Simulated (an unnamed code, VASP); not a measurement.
## Two plane-wave programs on CsH

Contents of INCAR:

```
PREC     = Accurate       # precision mode
ENCUT    = 520            # plane-wave cutoff, eV
EDIFF    = 1E-7           # SCF threshold, eV
ISMEAR   = 0              # smearing method
SIGMA    = 0.02           # smearing width, eV
LREAL    = False          # projectors in reciprocal space
LASPH    = True           # aspherical terms in the spheres
NELM     = 60             # most SCF steps
ALGO     = Normal         # electronic algorithm
ISIF     = 2              # what is computed and relaxed
LWAVE    = False          # write WAVECAR
LCHARG   = True           # write CHGCAR
LELF     = True           # ELF
LVHAR    = True         
NBANDS   = 18             # bands
```

Contents of KPOINTS:

```
regular mesh
0
Gamma
  6 6 6
```

The input POSCAR:

```
CsH
1.0
    3.0434150593      3.0434150593      0.0000000000
   -3.0434150593      3.0434150593      0.0000000000
    0.0000000000      0.0000000000      6.3463259205
Cs H
2 2
Direct
    0.0000000000      0.0000000000      0.0000000000
    0.5000000000      0.5000000000      0.5000000000
    0.5000000000      0.5000000000      0.0000000000
    0.0000000000      0.0000000000      0.5000000000
```

Input for the unnamed code:

```yaml
crystal:
  lattice:
    - [3.0434150593, 3.0434150593, 0.0]
    - [-3.0434150593, 3.0434150593, 0.0]
    - [0.0, 0.0, 6.3463259205]
  atoms:
    - { symbol: Cs, position: [0.0, 0.0, 0.0] }
    - { symbol: Cs, position: [0.5, 0.5, 0.5] }
    - { symbol: H, position: [0.5, 0.5, 0.0] }
    - { symbol: H, position: [0.0, 0.0, 0.5] }
basis:
  ecutwfc: 420
kpoints:
  mp_grid: { grid: [6, 6, 6] }
  band_path: { path: [VBM, CBM], npoints: 2 }
hamiltonian:
  xc: lda
scf:
  occupations: { method: gaussian, width: 0.02 }
output:
  forces: true
  stress: true
  eigenvalues: true
checkpoint:
  read: start.run
  write: ck
  compress: false
  write_wavefunctions: false
  write_every: 100000
```

Alike in both runs: task single point; functional LDA; k mesh 6 × 6 × 6; occupations gaussian, width 0.02 eV; no spin polarisation.

|  | VASP | unnamed code |
| --- | --- | --- |
| version | VASP 6.6.1 | unnamed code |
| potentials or method | VASP PAW LDA potentials, release 64 (Cs_sv, H) | scalar-relativistic, plane waves, PAW |
| plane-wave cutoff (eV) | 520 | 420 |
| valence electrons in the cell | 20 | 20 |

```tsv
	VASP	unnamed code	unnamed code less VASP
gap on the k mesh at the Fermi level (eV)	1.78	1.80	+0.025
least direct gap on the mesh (eV)	1.78	1.80	+0.025
pressure (GPa)	-0.3	-0.4	-0.05
traceless stress, the component that is largest in VASP (GPa)	-0.75	-0.73	+0.020
```

LDA's correlation is that of Perdew and Zunger in VASP and of Perdew and Wang (1992) in the unnamed code.

Spin-orbit coupling is off throughout.

How long it took:

- unnamed code: 7.4 s of wall time on 1 thread of an Arm Neoverse V1, started by `dft run input.yaml --threads 1 --pin off --max-ram 2560MiB --backend cpu --events-out ev --progress --plain --runs-dir out`.

Each time is that of a single run on a shared host, so it is rough. A time includes anything else that the run computed. The unnamed code was a development build. These times show the scale of the cost.
